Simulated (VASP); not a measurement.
A run of VASP 6.6.1:

Contents of INCAR:

```
ALGO     = Normal         # electronic algorithm
EDIFF    = 1E-6           # SCF threshold, eV
ENCUT    = 520            # plane-wave cutoff, eV
GGA      = PE             # functional
GGA_COMPAT= F            
ISIF     = 2              # what is computed and relaxed
ISMEAR   = 0              # smearing method
ISPIN    = 2              # spin polarisation
LASPH    = T              # aspherical terms in the spheres
LCHARG   = F              # write CHGCAR
LORBIT   = 11             # projections on sites
LREAL    = Auto         
LWAVE    = F              # write WAVECAR
MAGMOM   = 0.01 0.03 0.03 0.01 0.01 0.01 0.01 0.01 0.01 0.01 0.01 0.03 0.01 0.01 0.01 0.02 0.03 0.02 0.03 0.07 0.08 0.04 0.03 0.07 0.1 0.07 0.05 0.02 0.06 0.07 0.03 # initial moments
NBANDS   = 161            # bands
NELECT   = 270.0        
NELM     = 200            # most SCF steps
NUPDOWN  = 2.0            # fixed moment
PREC     = Accurate       # precision mode
SIGMA    = 0.01           # smearing width, eV
```

The input KPOINTS:

```
Automatic mesh
0
Gamma
  1 1 1
  0.25 0.25 0.25
```

Contents of POSCAR:

```
MgIn15P15
1.0
   -5.9082634700      5.9082634700     -5.9082634700
    5.9082634700      5.9082634700      5.9082634700
    5.9082634700     -5.9082634700     -5.9082634700
In Mg P
15 1 15
Direct
    0.0032875053     -0.0002937688      0.0002347803
   -0.0013624753      0.2493296943      0.7646019034
   -0.0006718917      0.5129539796      0.4992392887
    0.0029301566      0.7492287016      0.2511829218
    0.2501962919     -0.0025228016      0.7479415609
    0.2523901121      0.4992833313      0.2509221037
    0.2482176773      0.7495577828      0.0003193647
    0.4946360921     -0.0025769919      0.5010730853
    0.4956113684      0.2497113435      0.2500000093
    0.5021521960      0.5016864896      0.0004187244
    0.5035326982      0.7501262615      0.7534830331
    0.7362217963     -0.0142587166      0.2362642746
    0.7490762173      0.2492737340      0.0001803730
    0.7469389163      0.5026132665      0.7538630685
    0.7483864971      0.7490793798      0.5001048328
    0.2655716570      0.2490224199      0.4997380456
   -0.0000702890     -0.0029289869      0.7461884529
    0.0002720341      0.4959122574      0.2470831533
   -0.0003331061      0.7495094443     -0.0000060201
    0.2462183672     -0.0004415267      0.4981412002
    0.2469448903      0.2488248265      0.2486306926
    0.2521147991      0.5012164424     -0.0010906226
    0.2524816159      0.7479602011      0.7515707371
    0.4998429044      0.0009922721      0.2515300711
    0.4989794455      0.2490322234     -0.0029223737
    0.4944881637      0.4973228299      0.7468754652
    0.4997300127      0.7485364937      0.5004757996
    0.7546066245      0.0029526572      0.0011470077
    0.7462392634      0.2493402966      0.7461448339
    0.7475949905      0.4967211363      0.4997547135
    0.7538681500      0.7501135456      0.2527494991
```

Potentials or basis: VASP PAW PBE potentials, release 64 (In_d, Mg, P).

The run is started by

```sh
$ cat potpaw_PBE.64/In_d/POTCAR potpaw_PBE.64/Mg/POTCAR potpaw_PBE.64/P/POTCAR > POTCAR
$ mpirun -np 1 vasp_std > vasp.out
```

Hardware: 1 thread of Intel Xeon 8259CL, with other jobs on the host.

How long does it take, and how much memory?

Wall time 11 min on 1 thread of Intel Xeon 8259CL (shared host), peak memory 1.4 GiB. Counts: scf iterations 17, k points 1.
